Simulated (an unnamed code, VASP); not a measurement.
BiSe4 in VASP and in the unnamed code

```xyz
10
Lattice="6.0297 0.0000 0.0000 0.0000 6.0297 0.0000 0.0000 0.0000 7.8203" Properties=species:S:1:pos:R:3 pbc="T T T"
Bi    0.0000    0.0000    5.8653
Bi    0.0000    0.0000    1.9551
Se    0.8874    3.8003    3.9102
Se    3.8003    5.1423    3.9102
Se    0.8874    2.2294    0.0000
Se    3.8003    0.8874    0.0000
Se    5.1423    2.2294    3.9102
Se    2.2294    5.1423    0.0000
Se    5.1423    3.8003    0.0000
Se    2.2294    0.8874    3.9102
```

Alike in both runs: functional PBE; k mesh 6 × 6 × 4; occupations gaussian, width 0.1 eV; no spin polarisation.

The unnamed code relaxed the structure, and its values are those at the end. VASP's run is a single point on that final structure, the one shown.

```csv
,VASP,unnamed code
version,VASP 6.6.1,unnamed code
potentials or method,"VASP PAW PBE potentials, release 64 (Bi_d, Se)","scalar-relativistic, plane waves, PAW"
plane-wave cutoff (eV),520,420
valence electrons in the cell,78,158
```

VASP gave:

| Quantity | Value |
| --- | --- |
| gap on the k mesh at the Fermi level (eV) | none |
| pressure (GPa) | 0.0 |
| rms of the force components (eV/Å) | 0.011 |

What did the unnamed code give for the same quantities?

gap on the k mesh at the Fermi level (eV): none; pressure (GPa): 0.0; rms of the force components (eV/Å): 0.002.

A gap of «none» marks a metal or a gap that the smearing closes. VASP's potentials hold 78 valence electrons a cell and the unnamed code's 158, so a difference there can come from the potentials and not from the codes.

Neither program's run includes spin-orbit coupling.

Run times:

- unnamed code: 6.8 min of wall time on 1 thread of an Intel Xeon at 2.5 GHz (Skylake/Cascade Lake), started by `dft run input.yaml --threads 1 --pin off --max-ram 2560MiB --backend cpu --events-out ev --progress --plain --runs-dir out`.

Each run was timed once on a shared host, so it is rough. The unnamed code's time covers its whole relaxation, of 5 steps. The unnamed code was a development build.
